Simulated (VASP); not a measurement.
# InSb (F-43m) in VASP: single point with PBE

Aim: the single point of InSb with PBE.

All numbers are computed with VASP 6.6.1; they aren't measurements. Logs are shortened: lines on timing, memory, paths and dates and some standing lists are left out, and cuts for length are marked.

**1. The cell of the first run**

It takes space group F-43m (No. 216, cubic). The conventional cell has a = 6.636 Å, b = 6.636 Å, c = 6.636 Å, α = 90.00°, β = 90.00°, γ = 90.00°. In (site symmetry -43m) has 4 Sb at 2.87 Å within 3.8 Å. Within 3.8 Å of Sb (site symmetry -43m) lie 4 In at 2.87 Å.

**2. Single point, PBE**

INCAR

```
SYSTEM = InSb
PREC = Accurate
ENCUT = 500
EDIFF = 1E-6
ISMEAR = 0
SIGMA = 0.1
LREAL = .FALSE.
LASPH = .TRUE.
NELM = 120
ALGO = Normal
ISIF = 2
LWAVE = .FALSE.
LCHARG = .FALSE.
GGA = PE
NBANDS = 16
GGA_COMPAT = .FALSE.
```

KPOINTS

```
regular mesh
0
G
  12 12 12
  0 0 0
```

POSCAR

```
InSb
1.0
    0.0000000000      3.3178180533      3.3178180533
    3.3178180533      0.0000000000      3.3178180533
    3.3178180533      3.3178180533      0.0000000000
In Sb
1 1
Direct
    0.0000000000      0.0000000000      0.0000000000
    0.2500000000      0.2500000000      0.2500000000
```

Potentials or basis: VASP PAW PBE potentials, release 64 (In_d, Sb).

Started as:

```console
$ cat potpaw_PBE.64/In_d/POTCAR potpaw_PBE.64/Sb/POTCAR > POTCAR
$ mpirun -np 1 vasp_std > vasp.out
```

OUTCAR:

```text
SYSTEM = InSb
   PREC = Accurate
   ENCUT = 500
   EDIFF = 1E-6
   ISMEAR = 0
   LREAL = .FALSE.
   LASPH = .TRUE.
   NELM = 120
   ISIF = 2
   GGA = PE

 ion  position               nearest neighbor table
   1  0.000  0.000  0.000-   2 2.87   2 2.87   2 2.87   2 2.87
   2  0.250  0.250  0.250-   1 2.87   1 2.87   1 2.87   1 2.87

  LATTYP: Found a face centered cubic cell.
 ALAT       =     6.6356361066

  Lattice vectors:

 A1 = (   0.0000000000,   3.3178180533,   3.3178180533)
 A2 = (   3.3178180533,   0.0000000000,   3.3178180533)
 A3 = (   3.3178180533,   3.3178180533,   0.0000000000)

Analysis of symmetry for initial positions (statically):
=====================================================================
 Subroutine PRICEL returns:
 Original cell was already a primitive cell.

 Routine SETGRP: Setting up the symmetry group for a
 face centered cubic supercell.

 Subroutine GETGRP returns: Found 24 space group operations
 (whereof 24 operations were pure point group operations)
 out of a pool of 48 trial point group operations.

The static configuration has the point symmetry T_d .

Analysis of symmetry for dynamics (positions and initial velocities):
=====================================================================
 Subroutine PRICEL returns:
 Original cell was already a primitive cell.

 Routine SETGRP: Setting up the symmetry group for a
 face centered cubic supercell.

 Subroutine GETGRP returns: Found 24 space group operations
 (whereof 24 operations were pure point group operations)
 out of a pool of 48 trial point group operations.

The dynamic configuration has the point symmetry T_d .

 Subroutine INISYM returns: Found 24 space group operations
 (whereof 24 operations are pure point group operations),
 and found     1 'primitive' translations

----------------------------------------------------------------------------------------

                                     Primitive cell

  volume of cell :      73.0445

  direct lattice vectors                    reciprocal lattice vectors
     0.000000000  3.317818053  3.317818053    -0.150701453  0.150701453  0.150701453
     3.317818053  0.000000000  3.317818053     0.150701453 -0.150701453  0.150701453
     3.317818053  3.317818053  0.000000000     0.150701453  0.150701453 -0.150701453

  length of vectors
     4.692103288  4.692103288  4.692103288     0.261022573  0.261022573  0.261022573

  position of ions in fractional coordinates (direct lattice)
     0.000000000  0.000000000  0.000000000
     0.250000000  0.250000000  0.250000000

  ion indices of the primitive-cell ions
   primitive index   ion index
                 1           1
                 2           2

----------------------------------------------------------------------------------------

 KPOINTS: regular mesh

Automatic generation of k-mesh.
 Grid dimensions read from file:
 generate k-points for:   12   12   12

 Generating k-lattice:

  Cartesian coordinates                     Fractional coordinates (reciprocal lattice)
    -0.012558454  0.012558454  0.012558454     0.083333333  0.000000000  0.000000000
     0.012558454 -0.012558454  0.012558454     0.000000000  0.083333333  0.000000000
     0.012558454  0.012558454 -0.012558454     0.000000000  0.000000000  0.083333333

  Length of vectors
     0.021751881  0.021751881  0.021751881

  Shift w.r.t. Gamma in fractional coordinates (k-lattice)
     0.000000000  0.000000000  0.000000000

 Subroutine IBZKPT returns following result:
 ===========================================

 Found     72 irreducible k-points:

 Following reciprocal coordinates:
            Coordinates               Weight
  0.000000  0.000000  0.000000      1.000000
  0.083333  0.000000  0.000000      8.000000
  0.166667  0.000000  0.000000      8.000000
  0.250000  0.000000  0.000000      8.000000
  0.333333  0.000000  0.000000      8.000000
  0.416667  0.000000  0.000000      8.000000
[... 16 lines left out ...]
  0.500000  0.166667  0.000000     24.000000
 -0.416667  0.166667  0.000000     24.000000
 [... further k-points ...]
   k-points           NKPTS =     72   k-points in BZ     NKDIM =     72   number of bands    NBANDS=     16
   number of dos      NEDOS =    301   number of ions     NIONS =      2
   total plane-waves  NPLWV =  46656
   dimension x,y,z NGX =    36 NGY =   36 NGZ =   36
   dimension x,y,z NGXF=    72 NGYF=   72 NGZF=   72
   ions per type =               1   1
   NGX,Y,Z   is equivalent  to a cutoff of  12.76, 12.76, 12.76 a.u.
   NGXF,Y,Z  is equivalent  to a cutoff of  25.51, 25.51, 25.51 a.u.
 SYSTEM =  InSb
   PREC   = accura    normal or accurate (medium, high low for compatibility)
   ISTART =      0    job   : 0-new  1-cont  2-samecut
   ICHARG =      2    charge: 1-file 2-atom 10-const
   ISPIN  =      1    spin polarized calculation?
   LNONCOLLINEAR =      F non collinear calculations
   LSORBIT =      F    spin-orbit coupling
   LASPH  =      T    aspherical Exc in radial PAW
   ENCUT  =  500.0 eV  36.75 Ry    6.06 a.u.   8.55  8.55  8.55*2*pi/ulx,y,z
   NELM   =    120;   NELMIN=  2; NELMDL= -5     # of ELM steps
   EDIFF  = 0.1E-05   stopping-criterion for ELM
   LREAL  =      F    real-space projection
   EDIFFG = 0.1E-04   stopping-criterion for IOM
   NSW    =      0    number of steps for IOM
   IBRION =     -1    ionic relax: 0-MD 1-quasi-New 2-CG
   NFREE  =      0    steps in history (QN), initial steepest desc. (CG)
   ISIF   =      2    stress and relaxation
   ISYM   =      2    0-nonsym 1-usesym 2-fastsym
   POTIM  = 0.5000    time-step for ionic-motion
   TEBEG  =    0.0;   TEEND  =   0.0 temperature during run
   PSTRESS=    0.0 pullay stress
   NELECT =      18.0000    total number of electrons
   NUPDOWN=      -1.0000    fix difference up-down
   EMIN   =  10.00;   EMAX   =-10.00  energy-range for DOS
   EFERMI =   0.00;   METHOD = LEGACY
   ISMEAR =     0;   SIGMA  =   0.10  broadening in eV -4-tet -1-fermi 0-gaus
   EFERMI_NEDOS =   21; number of points for ismear=-14 and -15
   IALGO  =     38    algorithm
   IMIX   =      4    mixing-type and parameters
     AMIX     =   0.40;   BMIX     =  1.00
     AMIX_MAG =   1.60;   BMIX_MAG =  1.00
  volume/ion in A,a.u.               =      36.52       246.46
  Fermi-wavevector in a.u.,A,eV,Ry     =   1.026368  1.939554 14.332802  1.053431
  Thomas-Fermi vector in A             =   2.160257
   LORBIT       =      0    0 simple, 1 ext, 2 COOP (PROOUT), +10 PAW based schemes
   GGA     = PE    functional components
   LHFCALC =     F    Hartree Fock is set to
   AEXX    =    0.0000 exact exchange contribution
   IVDW    =     0    specifies the selected vdW correction
   LEPSILON=     F    determine dielectric tensor
   LRPA    =     F    only Hartree local field effects (RPA)
 non-spin polarized calculation
 Gauss-broadening in eV      SIGMA  =   0.10
  energy-cutoff  :      500.00
  volume of cell :       73.04
 maximum number of plane-waves:      1880
 NGX is ok and might be reduce to    36

 number of electron      18.0000008 magnetization

 Free energy of the ion-electron system (eV)
  ---------------------------------------------------
  ext. energy  EPLUGINS =         0.00000000
  ---------------------------------------------------
  free energy    TOTEN  =        -6.95323331 eV

  energy without entropy =       -6.95307909  energy(sigma->0) =       -6.95315620

 E-fermi :   4.4381     XC(G=0):  -8.3823

 val. band max:        4.3766225730   @ k =   0.0000   0.0000   0.0000
 cond. band min:       4.7951638842   @ k =   0.5000   0.0000   0.0000
 fundamental gap:      0.4185413112
 Fermi energy:         4.4380933368

 k-point     1 :       0.0000    0.0000    0.0000
  band No.  band energies     occupation
      1     -10.0912      2.00000
      2     -10.0912      2.00000
      3     -10.0912      2.00000
      4     -10.0244      2.00000
      5     -10.0244      2.00000
      6      -5.9083      2.00000
[... 8 lines left out ...]
     15      12.5126      0.00000
     16      12.5126      0.00000

 k-point     2 :       0.0833    0.0000    0.0000
  band No.  band energies     occupation
      1     -10.0935      2.00000
      2     -10.0900      2.00000
      3     -10.0900      2.00000
      4     -10.0245      2.00000
      5     -10.0245      2.00000
      6      -5.8514      2.00000
[... 8 lines left out ...]
     15      12.0530      0.00000
     16      12.0530      0.00000

 k-point     3 :       0.1667    0.0000    0.0000
  band No.  band energies     occupation
      1     -10.1000      2.00000
      2     -10.0870      2.00000
      3     -10.0870      2.00000
      4     -10.0245      2.00000
      5     -10.0245      2.00000
      6      -5.6856      2.00000
[... 8 lines left out ...]
     15      11.6455      0.00000
     16      11.6455      0.00000

 k-point     4 :       0.2500    0.0000    0.0000
  band No.  band energies     occupation
      1     -10.1087      2.00000
      2     -10.0832      2.00000
      3     -10.0832      2.00000
      4     -10.0244      2.00000
      5     -10.0244      2.00000
      6      -5.4280      2.00000
[... 8 lines left out ...]
     15      11.6084      0.00000
     16      11.6084      0.00000
[... 324 lines left out ...]
 k-point    22 :       0.4167    0.1667    0.0000
  band No.  band energies     occupation
      1     -10.1276      2.00000
      2     -10.0746      2.00000
      3     -10.0726      2.00000
      4     -10.0284      2.00000
      5     -10.0212      2.00000
      6      -4.8450      2.00000
[... 8 lines left out ...]
     15      12.7384      0.00000
     16      13.4302      0.00000

 k-point    23 :       0.5000    0.1667    0.0000
  band No.  band energies     occupation
      1     -10.1306      2.00000
      2     -10.0737      2.00000
      3     -10.0716      2.00000
      4     -10.0269      2.00000
      5     -10.0219      2.00000
      6      -4.6157      2.00000
[... 8 lines left out ...]
     15      13.1234      0.00000
     16      13.4550      0.00000

 k-point    24 :      -0.4167    0.1667    0.0000
  band No.  band energies     occupation
      1     -10.1302      2.00000
      2     -10.0737      2.00000
      3     -10.0723      2.00000
      4     -10.0253      2.00000
      5     -10.0233      2.00000
      6      -4.5804      2.00000
[... 8 lines left out ...]
     15      12.4814      0.00000
     16      12.8017      0.00000

 [... further k-points ...]

------------------------ aborting loop because EDIFF is reached ----------------------------------------

  FORCE on cell =-STRESS in cart. coord.  units (eV):
  Direction    XX          YY          ZZ          XY          YZ          ZX
  --------------------------------------------------------------------------------------
  -------------------------------------------------------------------------------------
  Total       -0.0154401     -0.0154401     -0.0154401     -0.0000000     -0.0000000     -0.0000000
  in kB       -0.3386669     -0.3386669     -0.3386669     -0.0000000     -0.0000000     -0.0000000
  external PRESSURE =      -0.3386669 kB  Pullay stress =       0.0000000 kB

 VOLUME and BASIS-vectors are now :
 -----------------------------------------------------------------------------
  energy-cutoff  :      500.00
  volume of cell :       73.04
      direct lattice vectors                 reciprocal lattice vectors
     0.000000000  3.317818053  3.317818053    -0.150701453  0.150701453  0.150701453
     3.317818053  0.000000000  3.317818053     0.150701453 -0.150701453  0.150701453
     3.317818053  3.317818053  0.000000000     0.150701453  0.150701453 -0.150701453

 POSITION                                       TOTAL-FORCE (eV/Angst)
 -----------------------------------------------------------------------------------
      0.00000      0.00000      0.00000         0.000000      0.000000      0.000000
      1.65891      1.65891      1.65891        -0.000000     -0.000000     -0.000000
 -----------------------------------------------------------------------------------
    total drift:                               -0.000000     -0.000000     -0.000000

  FREE ENERGIE OF THE ION-ELECTRON SYSTEM (eV)
  ---------------------------------------------------
  free  energy   TOTEN  =        -6.9532333101 eV

  energy  without entropy=       -6.9530790920  energy(sigma->0) =       -6.95315620
```

Run time: 92 s. Hardware: 1 thread of Intel Xeon 8481C, shared host; peak memory 0.25 GiB.

Results:

```
Free energy            : -6.9532 eV
Pressure               : 0.0 GPa
Band gap on the k mesh : zero (filled and empty bands touch)
```

Caveat: semilocal functionals underestimate gaps, and a narrow one can read as zero; spin-orbit coupling is left out, which moves the levels of the heavy elements.

The gap in the log of VASP goes by the Fermi energy; the results here count the filled bands.